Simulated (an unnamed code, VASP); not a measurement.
## MgO: VASP beside the unnamed code

```
Mg O
1.0
     3.28000    0.00000    0.00000
    -1.64000    2.84056    0.00000
     0.00000    0.00000    5.05067
Mg O
2 2
Direct
  0.33333 0.66667 0.98874
  0.66667 0.33333 0.48874
  0.33333 0.66667 0.38126
  0.66667 0.33333 0.88126
```

Alike in both runs: task relaxation of cell and atoms; functional r2SCAN; k mesh 12 × 12 × 6; occupations gaussian, width 0.02 eV; no spin polarisation.

|  | VASP | unnamed code |
| --- | --- | --- |
| version | VASP 6.6.1 | unnamed code |
| potentials or method | VASP PAW PBE potentials, release 64 (Mg, O) | scalar-relativistic, plane waves, PAW |
| plane-wave cutoff (eV) | 600 | 500 |
| valence electrons in the cell | 16 | 32 |

```csv
,VASP,unnamed code,unnamed code less VASP
"gap on the k mesh at the Fermi level, each at its own relaxed structure (eV)",4.26,4.23,-0.037
relaxed volume (Å³/atom),11.72,11.80,+0.072
relaxed length of the cell vector where the two differ most in proportion (Å),3.276,3.287,+0.0110
```

VASP's potentials were made for PBE, not for r2SCAN. VASP's potentials hold 16 valence electrons a cell and the unnamed code's 32, so a difference there can come from the potentials and not from the codes.

Time and hardware:

- unnamed code: 57 s of wall time on 1 thread of an Arm Neoverse V2, started by `dft run input.yaml --threads 1 --pin off --max-ram 2560MiB --backend cpu --events-out ev --progress --plain --runs-dir out`.

Each run was timed once on a host shared with other jobs, which can slow it. The unnamed code's time covers its whole relaxation, of 4 steps. The unnamed code was a development build.
